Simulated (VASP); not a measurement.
The system is MnHg.

```
Mn Hg
1.0
     0.00000    3.31500    3.31500
     3.31500    0.00000    0.00000
     0.00000    3.31500   -3.31500
Mn Hg
2 2
Direct
  0.50000 0.50000 0.00000
  0.00000 0.50000 0.50000
  0.00000 0.00000 0.00000
  0.50000 0.00000 0.50000
```

Base run:

* Program: VASP 6.6.1
* Functional: PBE
* Potentials or basis: VASP PAW PBE potentials, release 64 (Mn_pv, Hg)
* Cutoff: 520 eV
* k mesh: 7 × 9 × 7
* Occupations: fermi-dirac, width 0.1 eV
* Spin: no spin polarisation

Its results: band gap on the k mesh zero (bands 25 and 26 overlap by 0.67 eV); pressure -13.8 GPa.

**Question.** The run is repeated on the same cell with these changes: spin from no spin polarisation to collinear spin, antiferromagnetic start; further incar settings from ALGO = Normal; EDIFF = 1e-07; NBANDS = 33 to ALGO = Normal; EDIFF = 1e-07; NBANDS = 37. What comes out?

**Answer.** Band gap on the k mesh zero (filled and empty bands overlap); pressure 1.6 GPa; net moment 0.00 μB per cell; site moments Mn +3.83, -3.83; Hg +0.00 μB.

Caveats: spin-orbit coupling is left out, which moves the levels of the heavy elements; the cell stands under tension (at least some runs); the antiferromagnetic order is the one typed at the start, and another may lie lower (at least some runs).

Of two timed runs behind this (PBE single point; inputs of 4 atoms), the shorter needed 39 s of wall time and the longer 96 s, on one MPI rank of Intel Xeon 6975P-C (Granite Rapids). Launch command: `mpirun -np 1 vasp_std > vasp.out`. The hosts were shared with other jobs, which can slow a run.
